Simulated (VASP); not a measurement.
# SiGe in VASP: notebook

Runs on SiGe. Level: LDA. Tasks: single point.

All numbers are computed with VASP 6.6.1; they aren't measurements. Logs are shortened: lines on timing, memory, paths and dates and some standing lists are left out, and cuts for length are marked.

**1. The cell of the first run**

The cell holds a slab with vacuum, 2 atoms: a = 3.731 Å, b = 3.731 Å, c = 28.000 Å, α = 90.00°, β = 90.00°, γ = 120.00°.

**2. Single point, LDA**

INCAR

```
PREC = Accurate
ENCUT = 410
EDIFF = 1E-6
ISMEAR = 0
SIGMA = 0.1
LREAL = False
LASPH = True
NELM = 120
ALGO = Normal
ISIF = 2
LWAVE = False
LCHARG = False
LDIPOL = True
IDIPOL = 3
DIPOL = 0.5 0.5 0.500
NBANDS = 16
GGA_COMPAT = False
NELMDL = -8
```

KPOINTS

```
regular mesh
0
Gamma
  12 12 1
```

POSCAR

```
SiGe
1.0
    3.7310000000      0.0000000000      0.0000000000
   -1.8655000000      3.2311407815      0.0000000000
    0.0000000000      0.0000000000     28.0000000000
Si Ge
1 1
Direct
    0.3333333333      0.6666666667      0.5101964286
    0.6666666667      0.3333333333      0.4898035714
```

Potentials or basis: VASP PAW LDA potentials, release 64 (Si, Ge_d).

The run is started by

```sh
$ cat potpaw_LDA.64/Si/POTCAR potpaw_LDA.64/Ge_d/POTCAR > POTCAR
$ mpirun -np 1 vasp_std > vasp.out
```

OUTCAR:

```text
PREC = Accurate
   ENCUT = 410
   EDIFF = 1E-6
   ISMEAR = 0
   LREAL = False
   LASPH = True
   NELM = 120
   ISIF = 2
   NELMDL = -8

 ion  position               nearest neighbor table
   1  0.333  0.667  0.510-   2 2.23   2 2.23   2 2.23
   2  0.667  0.333  0.490-   1 2.23   1 2.23   1 2.23

  LATTYP: Found a hexagonal cell.
 ALAT       =     3.7310000000
 C/A-ratio  =     7.5046904315

  Lattice vectors:

 A1 = (   3.7310000000,   0.0000000000,   0.0000000000)
 A2 = (  -1.8655000000,   3.2311407815,   0.0000000000)
 A3 = (   0.0000000000,   0.0000000000,  28.0000000000)

Analysis of symmetry for initial positions (statically):
=====================================================================
 Subroutine PRICEL returns:
 Original cell was already a primitive cell.

 Routine SETGRP: Setting up the symmetry group for a
 hexagonal supercell.

 Subroutine GETGRP returns: Found  6 space group operations
 (whereof  6 operations were pure point group operations)
 out of a pool of 24 trial point group operations.

The static configuration has the point symmetry C_3v.

Analysis of symmetry for dynamics (positions and initial velocities):
=====================================================================
 Subroutine PRICEL returns:
 Original cell was already a primitive cell.

 Routine SETGRP: Setting up the symmetry group for a
 hexagonal supercell.

 Subroutine GETGRP returns: Found  6 space group operations
 (whereof  6 operations were pure point group operations)
 out of a pool of 24 trial point group operations.

The dynamic configuration has the point symmetry C_3v.

 Subroutine INISYM returns: Found  6 space group operations
 (whereof  6 operations are pure point group operations),
 and found     1 'primitive' translations

----------------------------------------------------------------------------------------

                                     Primitive cell

  volume of cell :     337.5508

  direct lattice vectors                    reciprocal lattice vectors
     3.731000000  0.000000000  0.000000000     0.268024658  0.154744109  0.000000000
    -1.865500000  3.231140782  0.000000000     0.000000000  0.309488217  0.000000000
     0.000000000  0.000000000 28.000000000     0.000000000  0.000000000  0.035714286

  length of vectors
     3.731000000  3.731000000 28.000000000     0.309488217  0.309488217  0.035714286

  position of ions in fractional coordinates (direct lattice)
     0.333333333  0.666666667  0.510196429
[... 77 lines left out ...]
   NFREE  =      0    steps in history (QN), initial steepest desc. (CG)
   ISIF   =      2    stress and relaxation
   ISYM   =      2    0-nonsym 1-usesym 2-fastsym
   POTIM  = 0.5000    time-step for ionic-motion
   TEBEG  =    0.0;   TEEND  =   0.0 temperature during run
   PSTRESS=    0.0 pullay stress
   NELECT =      18.0000    total number of electrons
   NUPDOWN=      -1.0000    fix difference up-down
   EMIN   =  10.00;   EMAX   =-10.00  energy-range for DOS
   EFERMI =   0.00;   METHOD = LEGACY
   ISMEAR =     0;   SIGMA  =   0.10  broadening in eV -4-tet -1-fermi 0-gaus
   EFERMI_NEDOS =   21; number of points for ismear=-14 and -15
   IALGO  =     38    algorithm
   IMIX   =      4    mixing-type and parameters
     AMIX     =   0.40;   BMIX     =  1.00
     AMIX_MAG =   1.60;   BMIX_MAG =  1.00
  volume/ion in A,a.u.               =     168.78      1138.95
  Fermi-wavevector in a.u.,A,eV,Ry     =   0.616197  1.164443  5.166108  0.379698
  Thomas-Fermi vector in A             =   1.673838
   LORBIT       =      0    0 simple, 1 ext, 2 COOP (PROOUT), +10 PAW based schemes
   GGA     = CA    functional components
   LHFCALC =     F    Hartree Fock is set to
   AEXX    =    0.0000 exact exchange contribution
   IVDW    =     0    specifies the selected vdW correction
   LEPSILON=     F    determine dielectric tensor
   LRPA    =     F    only Hartree local field effects (RPA)
 non-spin polarized calculation
 Gauss-broadening in eV      SIGMA  =   0.10
  energy-cutoff  :      410.00
  volume of cell :      337.55
 maximum number of plane-waves:      6398
 NGX is ok and might be reduce to    28
   NGX = 13   NGY = 13   NGZ = 93

 number of electron      17.9999988 magnetization

 dipolmoment           0.000000      0.000000     -0.000772 electrons x Angstroem

 Free energy of the ion-electron system (eV)
  ---------------------------------------------------
  ext. energy  EPLUGINS =         0.00000000
  ---------------------------------------------------
  free energy    TOTEN  =        -9.63764564 eV

  energy without entropy =       -9.63622494  energy(sigma->0) =       -9.63693529

 E-fermi :  -3.4424     XC(G=0):  -1.7093

 val. band max:       -3.4737146557   @ k =   0.3333   0.3333   0.0000
 cond. band min:      -3.4110609775   @ k =   0.3333   0.3333   0.0000
 fundamental gap:      0.0626536782
 Fermi energy:        -3.4423878165

 k-point     1 :       0.0000    0.0000    0.0000
  band No.  band energies     occupation
      1     -27.8735      2.00000
      2     -27.8487      2.00000
      3     -27.8487      2.00000
      4     -27.8105      2.00000
      5     -27.8105      2.00000
      6     -15.4182      2.00000
[... 338 lines left out ...]
      3     -27.8472      2.00000
      4     -27.8072      2.00000
      5     -27.8038      2.00000
      6     -12.2340      2.00000
[... 8 lines left out ...]
     15       3.8218      0.00000
     16       4.7405      0.00000

------------------------ aborting loop because EDIFF is reached ----------------------------------------

 vacuum level on the upper side and lower side of the slab       (xc-potential included)        -0.015        -0.003

  FORCE on cell =-STRESS in cart. coord.  units (eV):
  Direction    XX          YY          ZZ          XY          YZ          ZX
  --------------------------------------------------------------------------------------
  -------------------------------------------------------------------------------------
  Total        3.1880163      3.1880163      0.0987156      0.0000000      0.0000000      0.0000000
  in kB       15.1318474     15.1318474      0.4685513      0.0000000      0.0000000      0.0000000
  external PRESSURE =      10.2440820 kB  Pullay stress =       0.0000000 kB

 VOLUME and BASIS-vectors are now :
 -----------------------------------------------------------------------------
  energy-cutoff  :      410.00
  volume of cell :      337.55
      direct lattice vectors                 reciprocal lattice vectors
     3.731000000  0.000000000  0.000000000     0.268024658  0.154744109  0.000000000
    -1.865500000  3.231140782  0.000000000     0.000000000  0.309488217  0.000000000
     0.000000000  0.000000000 28.000000000     0.000000000  0.000000000  0.035714286

 POSITION                                       TOTAL-FORCE (eV/Angst)
 -----------------------------------------------------------------------------------
     -0.00000      2.15409     14.28550        -0.000000      0.000000      0.270764
      1.86550      1.07705     13.71450         0.000000     -0.000000     -0.270764
 -----------------------------------------------------------------------------------
    total drift:                               -0.000002      0.000001      0.000355

  FREE ENERGIE OF THE ION-ELECTRON SYSTEM (eV)
  ---------------------------------------------------
  free  energy   TOTEN  =        -9.6376456383 eV

  energy  without entropy=       -9.6362249390  energy(sigma->0) =       -9.63693529

 vacuum level on the upper side and lower side of the slab         1.209         1.220
```

OSZICAR:

```text
N       E                     dE             d eps       ncg     rms          rms(c)
DAV:   1     0.793789651368E+02    0.79379E+02   -0.73536E+03   744   0.764E+02
DAV:   2    -0.195252511457E+01   -0.81331E+02   -0.78219E+02   736   0.183E+02
DAV:   3    -0.976664036047E+01   -0.78141E+01   -0.77929E+01   824   0.703E+01
[... 18 lines left out ...]
DAV:  22    -0.963763203544E+01   -0.11612E-04   -0.34409E-07   600   0.271E-03    0.875E-04
DAV:  23    -0.963764207316E+01   -0.10038E-04   -0.34715E-07   616   0.271E-03    0.865E-04
DAV:  24    -0.963764417779E+01   -0.21046E-05   -0.31227E-08   600   0.140E-03    0.319E-04
DAV:  25    -0.963764536180E+01   -0.11840E-05   -0.17293E-08   568   0.920E-04    0.225E-04
DAV:  26    -0.963764563827E+01   -0.27647E-06   -0.30354E-09   656   0.633E-04
   1 F= -.96376456E+01 E0= -.96369353E+01  d E =-.142070E-02
```

stdout:

```text
POSCAR found type information on POSCAR SiGe
 POSCAR found :  2 types and       2 ions
 scaLAPACK will be used
 LDA part: xc-table for (Slater(with rela. corr.)+CA(PZ))
 , standard interpolation
 POSCAR, INCAR and KPOINTS ok, starting setup
 FFT: planning ... GRIDC
 FFT: planning ... GRID_SOFT
 FFT: planning ... GRID
 WAVECAR not read
 entering main loop
```

It took 96 s on 1 thread of Intel Xeon 8481C, shared host; peak memory 0.33 GiB.

Results:

* Free energy: -9.6376 eV
* Largest force: 0.271 eV/Å
* Band gap on the k mesh: 0.06 eV

Forces on the atoms (eV/Å):
```
Si   0.000  0.000  0.271
Ge   0.000  0.000 -0.271
```

Caveat: semilocal functionals underestimate gaps, and a narrow one can read as zero.

[end of part 1 of 4]

The gap in the log of VASP goes by the Fermi energy; the results here count the filled bands.